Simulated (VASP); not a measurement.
# BiB (F-43m) in VASP: single point with LDA

Aim: the single point of BiB with LDA.

Everything below comes from runs of VASP 6.6.1. Logs are shortened: lines on timing, memory, paths and dates and some standing lists are left out, and cuts for length are marked.

**1. The cell of the first run**

It takes space group F-43m (No. 216, cubic). The conventional cell has a = 5.541 Å, b = 5.541 Å, c = 5.541 Å, α = 90.00°, β = 90.00°, γ = 90.00°. B (site symmetry -43m) has 4 Bi at 2.40 Å within 3.2 Å. Bi (site symmetry -43m) has 4 B at 2.40 Å within 3.2 Å.

**2. Single point, LDA**

Input file INCAR:

```
SYSTEM = BiB
PREC = Accurate ; ENCUT = 500
EDIFF = 1E-6 ; ISMEAR = 0
SIGMA = 0.05 ; LREAL = .False.
LASPH = .True. ; NELM = 120
ALGO = Normal ; ISIF = 2
LWAVE = .False. ; LCHARG = .True.
LELF = .True. ; LVHAR = .True.
NBANDS = 16 ; GGA_COMPAT = .False.
```

Input file KPOINTS:

```
regular mesh
0
Gamma
  6 6 6
  0 0 0
```

Input file POSCAR:

```
BiB
1.0
    0.0000000000      2.7704832636      2.7704832636
    2.7704832636      0.0000000000      2.7704832636
    2.7704832636      2.7704832636      0.0000000000
B Bi
1 1
Direct
    0.0000000000      0.0000000000      0.0000000000
    0.2500000000      0.2500000000      0.2500000000
```

Potentials or basis: VASP PAW LDA potentials, release 64 (B, Bi_d).

The run is started by

```bash
$ cat potpaw_LDA.64/B/POTCAR potpaw_LDA.64/Bi_d/POTCAR > POTCAR
$ mpirun -np 1 vasp_std > vasp.out
```

OUTCAR:

```text
SYSTEM = BiB
   PREC = Accurate
   ENCUT = 500
   EDIFF = 1E-6
   ISMEAR = 0
   LREAL = .False.
   LASPH = .True.
   NELM = 120
   ISIF = 2

 ion  position               nearest neighbor table
   1  0.000  0.000  0.000-   2 2.40   2 2.40   2 2.40   2 2.40
   2  0.250  0.250  0.250-   1 2.40   1 2.40   1 2.40   1 2.40

  LATTYP: Found a face centered cubic cell.
 ALAT       =     5.5409665272

  Lattice vectors:

 A1 = (   0.0000000000,   2.7704832636,   2.7704832636)
 A2 = (   2.7704832636,   0.0000000000,   2.7704832636)
 A3 = (   2.7704832636,   2.7704832636,   0.0000000000)

Analysis of symmetry for initial positions (statically):
=====================================================================
 Subroutine PRICEL returns:
 Original cell was already a primitive cell.

 Routine SETGRP: Setting up the symmetry group for a
 face centered cubic supercell.

 Subroutine GETGRP returns: Found 24 space group operations
 (whereof 24 operations were pure point group operations)
 out of a pool of 48 trial point group operations.

The static configuration has the point symmetry T_d .

Analysis of symmetry for dynamics (positions and initial velocities):
=====================================================================
 Subroutine PRICEL returns:
 Original cell was already a primitive cell.

 Routine SETGRP: Setting up the symmetry group for a
 face centered cubic supercell.

 Subroutine GETGRP returns: Found 24 space group operations
 (whereof 24 operations were pure point group operations)
 out of a pool of 48 trial point group operations.

The dynamic configuration has the point symmetry T_d .

 Subroutine INISYM returns: Found 24 space group operations
 (whereof 24 operations are pure point group operations),
 and found     1 'primitive' translations

----------------------------------------------------------------------------------------

                                     Primitive cell

  volume of cell :      42.5301

  direct lattice vectors                    reciprocal lattice vectors
     0.000000000  2.770483264  2.770483264    -0.180473929  0.180473929  0.180473929
     2.770483264  0.000000000  2.770483264     0.180473929 -0.180473929  0.180473929
     2.770483264  2.770483264  0.000000000     0.180473929  0.180473929 -0.180473929

  length of vectors
     3.918055006  3.918055006  3.918055006     0.312590015  0.312590015  0.312590015

  position of ions in fractional coordinates (direct lattice)
     0.000000000  0.000000000  0.000000000
     0.250000000  0.250000000  0.250000000

  ion indices of the primitive-cell ions
   primitive index   ion index
                 1           1
                 2           2

----------------------------------------------------------------------------------------

 KPOINTS: regular mesh

Automatic generation of k-mesh.
 Grid dimensions read from file:
 generate k-points for:    6    6    6

 Generating k-lattice:

  Cartesian coordinates                     Fractional coordinates (reciprocal lattice)
    -0.030078988  0.030078988  0.030078988     0.166666667  0.000000000  0.000000000
     0.030078988 -0.030078988  0.030078988     0.000000000  0.166666667  0.000000000
     0.030078988  0.030078988 -0.030078988     0.000000000  0.000000000  0.166666667

  Length of vectors
     0.052098336  0.052098336  0.052098336

  Shift w.r.t. Gamma in fractional coordinates (k-lattice)
     0.000000000  0.000000000  0.000000000

 Subroutine IBZKPT returns following result:
 ===========================================

 Found     16 irreducible k-points:

 Following reciprocal coordinates:
            Coordinates               Weight
  0.000000  0.000000  0.000000      1.000000
  0.166667  0.000000  0.000000      8.000000
  0.333333  0.000000  0.000000      8.000000
  0.500000  0.000000  0.000000      4.000000
  0.166667  0.166667  0.000000      6.000000
  0.333333  0.166667  0.000000     24.000000
[... 8 lines left out ...]
 -0.333333  0.333333  0.166667     24.000000
 -0.333333  0.500000  0.166667     12.000000
   k-points           NKPTS =     16   k-points in BZ     NKDIM =     16   number of bands    NBANDS=     16
   number of dos      NEDOS =    301   number of ions     NIONS =      2
   total plane-waves  NPLWV =  27000
   dimension x,y,z NGX =    30 NGY =   30 NGZ =   30
   dimension x,y,z NGXF=    60 NGYF=   60 NGZF=   60
   ions per type =               1   1
   NGX,Y,Z   is equivalent  to a cutoff of  12.73, 12.73, 12.73 a.u.
   NGXF,Y,Z  is equivalent  to a cutoff of  25.46, 25.46, 25.46 a.u.
 SYSTEM =  BiB
   PREC   = accura    normal or accurate (medium, high low for compatibility)
   ISTART =      0    job   : 0-new  1-cont  2-samecut
   ICHARG =      2    charge: 1-file 2-atom 10-const
   ISPIN  =      1    spin polarized calculation?
   LNONCOLLINEAR =      F non collinear calculations
   LSORBIT =      F    spin-orbit coupling
   LASPH  =      T    aspherical Exc in radial PAW
   ENCUT  =  500.0 eV  36.75 Ry    6.06 a.u.   7.14  7.14  7.14*2*pi/ulx,y,z
   NELM   =    120;   NELMIN=  2; NELMDL= -5     # of ELM steps
   EDIFF  = 0.1E-05   stopping-criterion for ELM
   LREAL  =      F    real-space projection
   EDIFFG = 0.1E-04   stopping-criterion for IOM
   NSW    =      0    number of steps for IOM
   IBRION =     -1    ionic relax: 0-MD 1-quasi-New 2-CG
   NFREE  =      0    steps in history (QN), initial steepest desc. (CG)
   ISIF   =      2    stress and relaxation
   ISYM   =      2    0-nonsym 1-usesym 2-fastsym
   POTIM  = 0.5000    time-step for ionic-motion
   TEBEG  =    0.0;   TEEND  =   0.0 temperature during run
   PSTRESS=    0.0 pullay stress
   NELECT =      18.0000    total number of electrons
   NUPDOWN=      -1.0000    fix difference up-down
   EMIN   =  10.00;   EMAX   =-10.00  energy-range for DOS
   EFERMI =   0.00;   METHOD = LEGACY
   ISMEAR =     0;   SIGMA  =   0.05  broadening in eV -4-tet -1-fermi 0-gaus
   EFERMI_NEDOS =   21; number of points for ismear=-14 and -15
   IALGO  =     38    algorithm
   IMIX   =      4    mixing-type and parameters
     AMIX     =   0.40;   BMIX     =  1.00
     AMIX_MAG =   1.60;   BMIX_MAG =  1.00
  volume/ion in A,a.u.               =      21.27       143.50
  Fermi-wavevector in a.u.,A,eV,Ry     =   1.229137  2.322731 20.555365  1.510777
  Thomas-Fermi vector in A             =   2.364035
   LORBIT       =      0    0 simple, 1 ext, 2 COOP (PROOUT), +10 PAW based schemes
   GGA     = CA    functional components
   LHFCALC =     F    Hartree Fock is set to
   AEXX    =    0.0000 exact exchange contribution
   IVDW    =     0    specifies the selected vdW correction
   LEPSILON=     F    determine dielectric tensor
   LRPA    =     F    only Hartree local field effects (RPA)
 non-spin polarized calculation
 Gauss-broadening in eV      SIGMA  =   0.05
  energy-cutoff  :      500.00
  volume of cell :       42.53
 maximum number of plane-waves:      1106
 NGX is ok and might be reduce to    30

 number of electron      18.0000005 magnetization

 Free energy of the ion-electron system (eV)
  ---------------------------------------------------
  ext. energy  EPLUGINS =         0.00000000
  ---------------------------------------------------
  free energy    TOTEN  =       -10.35055253 eV

  energy without entropy =      -10.35052022  energy(sigma->0) =      -10.35053637

 E-fermi :   6.7208     XC(G=0): -10.1803

 val. band max:        6.6324897844   @ k =   0.0000   0.0000   0.0000
 cond. band min:       6.7943584376   @ k =   0.0000   0.0000   0.0000
 fundamental gap:      0.1618686532
 Fermi energy:         6.7208027950

 k-point     1 :       0.0000    0.0000    0.0000
  band No.  band energies     occupation
      1     -16.4031      2.00000
      2     -16.4031      2.00000
      3     -16.4031      2.00000
      4     -16.3247      2.00000
      5     -16.3247      2.00000
      6      -7.2866      2.00000
[... 8 lines left out ...]
     15      17.0272      0.00000
     16      17.0272      0.00000

 k-point     2 :       0.1667    0.0000    0.0000
  band No.  band energies     occupation
      1     -16.4014      2.00000
      2     -16.3940      2.00000
      3     -16.3940      2.00000
      4     -16.3239      2.00000
      5     -16.3239      2.00000
      6      -6.9475      2.00000
[... 8 lines left out ...]
     15      15.9529      0.00000
     16      15.9529      0.00000

 k-point     3 :       0.3333    0.0000    0.0000
  band No.  band energies     occupation
      1     -16.3986      2.00000
      2     -16.3825      2.00000
      3     -16.3825      2.00000
      4     -16.3155      2.00000
      5     -16.3155      2.00000
      6      -6.0404      2.00000
[... 8 lines left out ...]
     15      16.3361      0.00000
     16      16.3361      0.00000

 k-point     4 :       0.5000    0.0000    0.0000
  band No.  band energies     occupation
      1     -16.3975      2.00000
      2     -16.3802      2.00000
      3     -16.3802      2.00000
      4     -16.3076      2.00000
      5     -16.3076      2.00000
      6      -5.3301      2.00000
[... 8 lines left out ...]
     15      17.6390      0.00000
     16      17.6390      0.00000
[... 172 lines left out ...]
 k-point    14 :       0.5000    0.3333    0.1667
  band No.  band energies     occupation
      1     -16.4078      2.00000
      2     -16.3681      2.00000
      3     -16.3482      2.00000
      4     -16.3343      2.00000
      5     -16.3076      2.00000
      6      -5.2975      2.00000
[... 8 lines left out ...]
     15      17.8984      0.00000
     16      18.3205      0.00000

 k-point    15 :      -0.3333    0.3333    0.1667
  band No.  band energies     occupation
      1     -16.3967      2.00000
      2     -16.3729      2.00000
      3     -16.3422      2.00000
      4     -16.3290      2.00000
      5     -16.3113      2.00000
      6      -4.7150      2.00000
[... 8 lines left out ...]
     15      17.6047      0.00000
     16      18.7926      0.00000

 k-point    16 :      -0.3333    0.5000    0.1667
  band No.  band energies     occupation
      1     -16.4134      2.00000
      2     -16.3519      2.00000
      3     -16.3482      2.00000
      4     -16.3249      2.00000
      5     -16.3063      2.00000
      6      -4.4392      2.00000
[... 8 lines left out ...]
     15      18.5836      0.00000
     16      19.3586      0.00000

------------------------ aborting loop because EDIFF is reached ----------------------------------------

  FORCE on cell =-STRESS in cart. coord.  units (eV):
  Direction    XX          YY          ZZ          XY          YZ          ZX
  --------------------------------------------------------------------------------------
  -------------------------------------------------------------------------------------
  Total       -1.4341116     -1.4341116     -1.4341116      0.0000000      0.0000000      0.0000000
  in kB      -54.0252697    -54.0252697    -54.0252697      0.0000000      0.0000000      0.0000000
  external PRESSURE =     -54.0252697 kB  Pullay stress =       0.0000000 kB

 VOLUME and BASIS-vectors are now :
 -----------------------------------------------------------------------------
  energy-cutoff  :      500.00
  volume of cell :       42.53
      direct lattice vectors                 reciprocal lattice vectors
     0.000000000  2.770483264  2.770483264    -0.180473929  0.180473929  0.180473929
     2.770483264  0.000000000  2.770483264     0.180473929 -0.180473929  0.180473929
     2.770483264  2.770483264  0.000000000     0.180473929  0.180473929 -0.180473929

 POSITION                                       TOTAL-FORCE (eV/Angst)
 -----------------------------------------------------------------------------------
      0.00000      0.00000      0.00000         0.000000      0.000000      0.000000
      1.38524      1.38524      1.38524        -0.000000     -0.000000     -0.000000
 -----------------------------------------------------------------------------------
    total drift:                                0.000000      0.000000      0.000000

  FREE ENERGIE OF THE ION-ELECTRON SYSTEM (eV)
  ---------------------------------------------------
  free  energy   TOTEN  =       -10.3505525256 eV

  energy  without entropy=      -10.3505202206  energy(sigma->0) =      -10.35053637
```

Wall time 14 s (1 thread of Intel Xeon 8481C, shared host); peak memory 0.15 GiB.

What came out:

| Quantity | Value |
| --- | --- |
| Free energy | -10.3506 eV |
| Pressure | -5.4 GPa |
| Band gap on the k mesh | 0.16 eV |

Caveat: the cell stands under tension; spin-orbit coupling is left out, which moves the levels of the heavy elements. A k mesh can miss the band edges.
